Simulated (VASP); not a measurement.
# Ho2O (P4_2/nmc) in VASP: a series of runs

Runs on Ho2O. Level: PBE. Tasks: single point.

Everything below comes from runs of VASP 6.6.1. Logs are shortened: lines on timing, memory, paths and dates and some standing lists are left out, and cuts for length are marked.

## 1. The cell of the first run

Symmetry: P4_2/nmc, No. 137, tetragonal system. Conventional cell: a = 3.631 Å, b = 3.631 Å, c = 10.249 Å, α = 90.00°, β = 90.00°, γ = 90.00°. Within 2.9 Å of Ho (site symmetry 2mm) lie 2 O at 2.18 Å. O (site symmetry -4m2) has 4 Ho at 2.18 Å within 2.9 Å.

## 2. Single point, PBE (22.52 Å³/atom)

INCAR

```
PREC = Accurate ; ENCUT = 600
EDIFF = 1E-6 ; ISMEAR = 0
SIGMA = 0.1 ; LREAL = F
LASPH = T ; NELM = 200
ALGO = Normal ; ISIF = 2
LWAVE = F ; LCHARG = F
GGA = PE ; NBANDS = 33
GGA_COMPAT = F ; LMAXMIX = 6
```

KPOINTS

```
Automatic mesh
0
Gamma
  8 8 4
```

POSCAR

```
Ho2O
1.0
    3.6310352851      0.0000000000      0.0000000000
    0.0000000000      3.6310352851      0.0000000000
    0.0000000000      0.0000000000     10.2493774619
Ho O
4 2
Direct
    0.5000000000      0.0000000000      0.1176268560
    0.5000000000      0.0000000000      0.6176268560
    0.0000000000      0.5000000000      0.3823731440
    0.0000000000      0.5000000000      0.8823731440
    0.0000000000      0.0000000000      0.5000000000
    0.5000000000      0.5000000000      0.0000000000
```

Potentials or basis: VASP PAW PBE potentials, release 64 (Ho_3, O), 4f in core.

The run is started by

```
cat potpaw_PBE.64/Ho_3/POTCAR potpaw_PBE.64/O/POTCAR > POTCAR
mpirun -np 1 vasp_std > vasp.out
```

OUTCAR:

```text
PREC = Accurate
   ENCUT = 600
   EDIFF = 1E-6
   ISMEAR = 0
   LREAL = F
   LASPH = T
   NELM = 200
   ISIF = 2
   GGA = PE

 ion  position               nearest neighbor table
   1  0.500  0.000  0.118-   6 2.18   6 2.18   4 3.52   4 3.52   4 3.52   4 3.52   3 3.74   3 3.74
                             3 3.74   3 3.74
   2  0.500  0.000  0.618-   5 2.18   5 2.18   3 3.52   3 3.52   3 3.52   3 3.52   4 3.74   4 3.74
                             4 3.74   4 3.74
   3  0.000  0.500  0.382-   5 2.18   5 2.18   2 3.52   2 3.52   2 3.52   2 3.52   1 3.74   1 3.74
                             1 3.74   1 3.74
   4  0.000  0.500  0.882-   6 2.18   6 2.18   1 3.52   1 3.52   1 3.52   1 3.52   2 3.74   2 3.74
                             2 3.74   2 3.74
   5  0.000  0.000  0.500-   2 2.18   3 2.18   3 2.18   2 2.18
   6  0.500  0.500  0.000-   1 2.18   4 2.18   1 2.18   4 2.18

  LATTYP: Found a simple tetragonal cell.
 ALAT       =     3.6310352851
 C/A-ratio  =     2.8227149166

  Lattice vectors:

 A1 = (   3.6310352851,   0.0000000000,   0.0000000000)
 A2 = (   0.0000000000,   3.6310352851,   0.0000000000)
 A3 = (   0.0000000000,   0.0000000000,  10.2493774619)

Analysis of symmetry for initial positions (statically):
=====================================================================
 Subroutine PRICEL returns:
 Original cell was already a primitive cell.

 Routine SETGRP: Setting up the symmetry group for a
 simple tetragonal supercell.

 Subroutine GETGRP returns: Found 16 space group operations
 (whereof  8 operations were pure point group operations)
 out of a pool of 16 trial point group operations.

The static configuration has the point symmetry D_2d.
 The point group associated with its full space group is D_4h.

Analysis of symmetry for dynamics (positions and initial velocities):
=====================================================================
 Subroutine PRICEL returns:
 Original cell was already a primitive cell.

 Routine SETGRP: Setting up the symmetry group for a
 simple tetragonal supercell.

 Subroutine GETGRP returns: Found 16 space group operations
 (whereof  8 operations were pure point group operations)
 out of a pool of 16 trial point group operations.

The dynamic configuration has the point symmetry D_2d.
 The point group associated with its full space group is D_4h.

 Subroutine INISYM returns: Found 16 space group operations
 (whereof  8 operations are pure point group operations),
 and found     1 'primitive' translations

----------------------------------------------------------------------------------------

                                     Primitive cell

  volume of cell :     135.1321

  direct lattice vectors                    reciprocal lattice vectors
     3.631035285  0.000000000  0.000000000     0.275403548  0.000000000  0.000000000
     0.000000000  3.631035285  0.000000000     0.000000000  0.275403548  0.000000000
     0.000000000  0.000000000 10.249377462     0.000000000  0.000000000  0.097566901

  length of vectors
     3.631035285  3.631035285 10.249377462     0.275403548  0.275403548  0.097566901

  position of ions in fractional coordinates (direct lattice)
     0.500000000  0.000000000  0.117626856
     0.500000000  0.000000000  0.617626856
     0.000000000  0.500000000  0.382373144
     0.000000000  0.500000000  0.882373144
     0.000000000  0.000000000  0.500000000
     0.500000000  0.500000000  0.000000000

  ion indices of the primitive-cell ions
   primitive index   ion index
                 1           1
                 2           2
                 3           3
                 4           4
                 5           5
                 6           6

----------------------------------------------------------------------------------------

 KPOINTS: Automatic mesh

Automatic generation of k-mesh.
 Grid dimensions read from file:
 generate k-points for:    8    8    4

 Generating k-lattice:

  Cartesian coordinates                     Fractional coordinates (reciprocal lattice)
     0.034425443  0.000000000  0.000000000     0.125000000  0.000000000  0.000000000
     0.000000000  0.034425443  0.000000000     0.000000000  0.125000000  0.000000000
     0.000000000  0.000000000  0.024391725     0.000000000  0.000000000  0.250000000

  Length of vectors
     0.034425443  0.034425443  0.024391725

  Shift w.r.t. Gamma in fractional coordinates (k-lattice)
     0.000000000  0.000000000  0.000000000

 Subroutine IBZKPT returns following result:
 ===========================================

 Found     45 irreducible k-points:

 Following reciprocal coordinates:
            Coordinates               Weight
  0.000000  0.000000  0.000000      1.000000
  0.125000  0.000000  0.000000      4.000000
  0.250000  0.000000  0.000000      4.000000
  0.375000  0.000000  0.000000      4.000000
  0.500000  0.000000  0.000000      2.000000
  0.125000  0.125000  0.000000      4.000000
[... 16 lines left out ...]
  0.375000  0.125000  0.250000     16.000000
  0.500000  0.125000  0.250000      8.000000
 [... further k-points ...]
   k-points           NKPTS =     45   k-points in BZ     NKDIM =     45   number of bands    NBANDS=     33
   number of dos      NEDOS =    301   number of ions     NIONS =      6
   total plane-waves  NPLWV =  75600
   dimension x,y,z NGX =    30 NGY =   30 NGZ =   84
   dimension x,y,z NGXF=    60 NGYF=   60 NGZF=  168
   ions per type =               4   2
   NGX,Y,Z   is equivalent  to a cutoff of  13.74, 13.74, 13.62 a.u.
   NGXF,Y,Z  is equivalent  to a cutoff of  27.47, 27.47, 27.25 a.u.
 SYSTEM =  unknown system
   PREC   = accura    normal or accurate (medium, high low for compatibility)
   ISTART =      0    job   : 0-new  1-cont  2-samecut
   ICHARG =      2    charge: 1-file 2-atom 10-const
   ISPIN  =      1    spin polarized calculation?
   LNONCOLLINEAR =      F non collinear calculations
   LSORBIT =      F    spin-orbit coupling
   LASPH  =      T    aspherical Exc in radial PAW
   ENCUT  =  600.0 eV  44.10 Ry    6.64 a.u.   7.25  7.25 20.47*2*pi/ulx,y,z
   NELM   =    200;   NELMIN=  2; NELMDL= -5     # of ELM steps
   EDIFF  = 0.1E-05   stopping-criterion for ELM
   LREAL  =      F    real-space projection
   EDIFFG = 0.1E-04   stopping-criterion for IOM
   NSW    =      0    number of steps for IOM
   IBRION =     -1    ionic relax: 0-MD 1-quasi-New 2-CG
   NFREE  =      0    steps in history (QN), initial steepest desc. (CG)
   ISIF   =      2    stress and relaxation
   ISYM   =      2    0-nonsym 1-usesym 2-fastsym
   POTIM  = 0.5000    time-step for ionic-motion
   TEBEG  =    0.0;   TEEND  =   0.0 temperature during run
   PSTRESS=    0.0 pullay stress
   NELECT =      48.0000    total number of electrons
   NUPDOWN=      -1.0000    fix difference up-down
   EMIN   =  10.00;   EMAX   =-10.00  energy-range for DOS
   EFERMI =   0.00;   METHOD = LEGACY
   ISMEAR =     0;   SIGMA  =   0.10  broadening in eV -4-tet -1-fermi 0-gaus
   EFERMI_NEDOS =   21; number of points for ismear=-14 and -15
   IALGO  =     38    algorithm
   IMIX   =      4    mixing-type and parameters
     AMIX     =   0.40;   BMIX     =  1.00
     AMIX_MAG =   1.60;   BMIX_MAG =  1.00
  volume/ion in A,a.u.               =      22.52       151.99
  Fermi-wavevector in a.u.,A,eV,Ry     =   1.159407  2.190961 18.289273  1.344224
  Thomas-Fermi vector in A             =   2.295999
   LORBIT       =      0    0 simple, 1 ext, 2 COOP (PROOUT), +10 PAW based schemes
   GGA     = PE    functional components
   LHFCALC =     F    Hartree Fock is set to
   AEXX    =    0.0000 exact exchange contribution
   IVDW    =     0    specifies the selected vdW correction
   LEPSILON=     F    determine dielectric tensor
   LRPA    =     F    only Hartree local field effects (RPA)
 non-spin polarized calculation
 Gauss-broadening in eV      SIGMA  =   0.10
  energy-cutoff  :      600.00
  volume of cell :      135.13
 maximum number of plane-waves:      4566
 NGX is ok and might be reduce to    30
   NGX = 15   NGY = 15   NGZ = 41

 number of electron      47.9999985 magnetization

 Free energy of the ion-electron system (eV)
  ---------------------------------------------------
  ext. energy  EPLUGINS =         0.00000000
  ---------------------------------------------------
  free energy    TOTEN  =       -39.36212355 eV

  energy without entropy =      -39.34843265  energy(sigma->0) =      -39.35527810

 E-fermi :   3.5727     XC(G=0): -10.0271

 val. band max:        3.5695969895   @ k =   0.5000   0.5000   0.0000
 cond. band min:       3.5892694494   @ k =   0.5000   0.5000   0.2500
 fundamental gap:      0.0196724598
 Fermi energy:         3.5726517900

 k-point     1 :       0.0000    0.0000    0.0000
  band No.  band energies     occupation
      1     -21.1941      2.00000
      2     -21.0624      2.00000
      3     -20.5376      2.00000
      4     -20.5376      2.00000
      5     -20.4795      2.00000
      6     -20.4795      2.00000
[... 25 lines left out ...]
     32       7.2857      0.00000
     33       7.4766      0.00000

 k-point     2 :       0.1250    0.0000    0.0000
  band No.  band energies     occupation
      1     -21.1992      2.00000
      2     -21.1213      2.00000
      3     -20.5906      2.00000
      4     -20.5619      2.00000
      5     -20.5274      2.00000
      6     -20.4736      2.00000
[... 25 lines left out ...]
     32       7.3800      0.00000
     33       7.7036      0.00000

 k-point     3 :       0.2500    0.0000    0.0000
  band No.  band energies     occupation
      1     -21.2722      2.00000
      2     -21.2596      2.00000
      3     -20.6993      2.00000
      4     -20.6123      2.00000
      5     -20.5010      2.00000
      6     -20.4595      2.00000
[... 25 lines left out ...]
     32       7.0858      0.00000
     33       7.2380      0.00000

 k-point     4 :       0.3750    0.0000    0.0000
  band No.  band energies     occupation
      1     -21.4206      2.00000
      2     -21.3913      2.00000
      3     -20.7075      2.00000
      4     -20.6657      2.00000
      5     -20.5097      2.00000
      6     -20.4699      2.00000
[... 25 lines left out ...]
     32       6.7370      0.00000
     33       7.0252      0.00000

 k-point     5 :       0.5000    0.0000    0.0000
  band No.  band energies     occupation
      1     -21.4694      2.00000
      2     -21.4694      2.00000
      3     -20.6944      2.00000
      4     -20.6944      2.00000
      5     -20.4814      2.00000
      6     -20.4814      2.00000
[... 604 lines left out ...]
 k-point    22 :       0.2500    0.1250    0.2500
  band No.  band energies     occupation
      1     -21.3077      2.00000
      2     -21.2668      2.00000
      3     -20.6921      2.00000
      4     -20.5945      2.00000
      5     -20.5545      2.00000
      6     -20.5382      2.00000
[... 25 lines left out ...]
     32       6.8475      0.00000
     33       7.0360      0.00000

 k-point    23 :       0.3750    0.1250    0.2500
  band No.  band energies     occupation
      1     -21.4408      2.00000
      2     -21.4029      2.00000
      3     -20.7122      2.00000
      4     -20.6475      2.00000
      5     -20.5324      2.00000
      6     -20.5155      2.00000
[... 25 lines left out ...]
     32       6.6261      0.00000
     33       7.0995      0.00000

 k-point    24 :       0.5000    0.1250    0.2500
  band No.  band energies     occupation
      1     -21.4834      2.00000
      2     -21.4834      2.00000
      3     -20.6937      2.00000
      4     -20.6937      2.00000
      5     -20.5058      2.00000
      6     -20.5058      2.00000
[... 25 lines left out ...]
     32       6.4909      0.00000
     33       7.3782      0.00000

 [... further k-points ...]

------------------------ aborting loop because EDIFF is reached ----------------------------------------

  FORCE on cell =-STRESS in cart. coord.  units (eV):
  Direction    XX          YY          ZZ          XY          YZ          ZX
  --------------------------------------------------------------------------------------
  -------------------------------------------------------------------------------------
  Total        4.4096976      4.4096976      4.3013338      0.0000000      0.0000000      0.0000000
  in kB       52.2830558     52.2830558     50.9982531      0.0000000      0.0000000      0.0000000
  external PRESSURE =      51.8547882 kB  Pullay stress =       0.0000000 kB

 VOLUME and BASIS-vectors are now :
 -----------------------------------------------------------------------------
  energy-cutoff  :      600.00
  volume of cell :      135.13
      direct lattice vectors                 reciprocal lattice vectors
     3.631035285  0.000000000  0.000000000     0.275403548  0.000000000  0.000000000
     0.000000000  3.631035285  0.000000000     0.000000000  0.275403548  0.000000000
     0.000000000  0.000000000 10.249377462     0.000000000  0.000000000  0.097566901

 POSITION                                       TOTAL-FORCE (eV/Angst)
 -----------------------------------------------------------------------------------
      1.81552      0.00000      1.20560         0.000000     -0.000000      0.147680
      1.81552      0.00000      6.33029        -0.000000     -0.000000      0.147680
      0.00000      1.81552      3.91909        -0.000000     -0.000000     -0.147680
      0.00000      1.81552      9.04378         0.000000     -0.000000     -0.147680
      0.00000      0.00000      5.12469         0.000000      0.000000      0.000000
      1.81552      1.81552      0.00000         0.000000     -0.000000      0.000000
 -----------------------------------------------------------------------------------
    total drift:                                0.000000      0.000000      0.000000

  FREE ENERGIE OF THE ION-ELECTRON SYSTEM (eV)
  ---------------------------------------------------
  free  energy   TOTEN  =       -39.3621235546 eV

  energy  without entropy=      -39.3484326504  energy(sigma->0) =      -39.35527810
```

Wall time 4.7 min (1 thread of Intel Xeon Platinum 8124M at 3.00GHz (Skylake/Cascade Lake), shared host); peak memory 0.38 GiB.

What came out:

* Free energy: -39.3621 eV
* Pressure: 5.2 GPa
* Largest force: 0.148 eV/Å
* Band gap on the k mesh: zero (bands 24 and 25 overlap by 0.14 eV)

Forces in eV/Å, atoms in the order of the input:
```
Ho   0.000  0.000  0.148
Ho   0.000  0.000  0.148
Ho   0.000  0.000 -0.148
Ho   0.000  0.000 -0.148
O    0.000  0.000  0.000
O    0.000  0.000  0.000
```

Stress tensor (GPa, compression positive):
```
5.23 0.00 0.00
0.00 5.23 0.00
0.00 0.00 5.10
```

Levels at points of the mesh, in eV from the Fermi level:
```tsv
k point	band 22	band 23	band 24	band 25	band 26	band 27
(0.00, 0.00, 0.00)	-2.29	-2.14	-0.94	0.87	1.18	1.37
(0.50, 0.00, 0.00)	-1.56	-0.78	-0.78	0.60	0.60	1.88
(0.50, 0.50, 0.00)	-0.67	0.00	0.00	0.17	0.17	0.30
(0.00, 0.00, 0.50)	-3.48	-1.16	-1.16	0.71	0.71	2.54
(0.50, 0.00, 0.50)	-1.60	-0.63	-0.63	0.43	0.43	1.81
(0.50, 0.50, 0.50)	-0.68	0.07	0.07	0.07	0.07	0.32
```

Caveat: the cell stands under pressure; spin-orbit coupling is left out, which moves the levels of the heavy elements; the 4f electrons are frozen in the core, so they carry no moment and show no levels; the run has no spin polarisation. With open d or f shells a metallic result of PBE can be an artefact of self-interaction; +U or a hybrid may open a gap.

## 3. Single point, PBE (23.24 Å³/atom)

This run uses another cell than the first one, of 23.24 Å³/atom.

INCAR

```
  PREC = Accurate
  ENCUT = 600
  EDIFF = 1E-6
  ISMEAR = 0
  SIGMA = 0.1
  LREAL = F
  LASPH = T
  NELM = 200
  ALGO = Normal
  ISIF = 2
  LWAVE = F
  LCHARG = F
  GGA = PE
  NBANDS = 33
  GGA_COMPAT = F
  LMAXMIX = 6
```

KPOINTS is that of step 2.

POSCAR

```
Ho2O
1.0
    3.6717582759      0.0000000000      0.0000000000
    0.0000000000      3.6717582759      0.0000000000
    0.0000000000      0.0000000000     10.3431814096
Ho O
4 2
Direct
    0.5000000000      0.0000000000      0.1159569222
    0.5000000000      0.0000000000      0.6159569222
    0.0000000000      0.5000000000      0.3840430778
    0.0000000000      0.5000000000      0.8840430778
    0.0000000000      0.0000000000      0.5000000000
    0.5000000000      0.5000000000      0.0000000000
```

Potentials or basis: VASP PAW PBE potentials, release 64 (Ho_3, O), 4f in core.

The run is started by

```
cat potpaw_PBE.64/Ho_3/POTCAR potpaw_PBE.64/O/POTCAR > POTCAR
mpirun -np 1 vasp_std > vasp.out
```

Run time: 4.8 min. Hardware: 1 thread of Intel Xeon Platinum 8124M at 3.00GHz (Skylake/Cascade Lake), shared host; peak memory 0.38 GiB.

The run converged. Its results:

```yaml
Free_energy: -39.4626 eV
Pressure: 2.8 GPa
Largest_force: 0.138 eV/Å
Band_gap_on_the_k_mesh: zero (bands 24 and 25 overlap by 0.19 eV)
```

Forces on the atoms (eV/Å):
```
Ho   0.000  0.000  0.138
Ho   0.000  0.000  0.138
Ho   0.000  0.000 -0.138
Ho   0.000  0.000 -0.138
O    0.000  0.000  0.000
O    0.000  0.000  0.000
```

Stress tensor (GPa, compression positive):
```
2.89 0.00 0.00
0.00 2.89 0.00
0.00 0.00 2.73
```

Levels at points of the mesh, in eV from the Fermi level:
| k point | band 21 | band 22 | band 23 | band 24 | band 25 | band 26 | band 27 | band 28 |
| --- | --- | --- | --- | --- | --- | --- | --- | --- |
| (0.00, 0.00, 0.00) | -4.01 | -2.28 | -2.13 | -0.85 | 0.81 | 1.30 | 1.31 | 2.78 |
| (0.50, 0.00, 0.00) | -1.54 | -1.54 | -0.78 | -0.78 | 0.55 | 0.55 | 1.82 | 1.82 |
| (0.50, 0.50, 0.00) | -0.62 | -0.62 | 0.00 | 0.00 | 0.23 | 0.23 | 0.32 | 0.32 |
| (0.00, 0.00, 0.50) | -3.45 | -3.45 | -1.12 | -1.12 | 0.71 | 0.71 | 2.54 | 2.54 |
| (0.50, 0.00, 0.50) | -1.58 | -1.58 | -0.64 | -0.64 | 0.39 | 0.39 | 1.76 | 1.76 |
| (0.50, 0.50, 0.50) | -0.63 | -0.63 | 0.10 | 0.10 | 0.10 | 0.10 | 0.33 | 0.33 |

Caveat: spin-orbit coupling is left out, which moves the levels of the heavy elements; the 4f electrons are frozen in the core, so they carry no moment and show no levels; the run has no spin polarisation. With open d or f shells a metallic result of PBE can be an artefact of self-interaction; +U or a hybrid may open a gap.
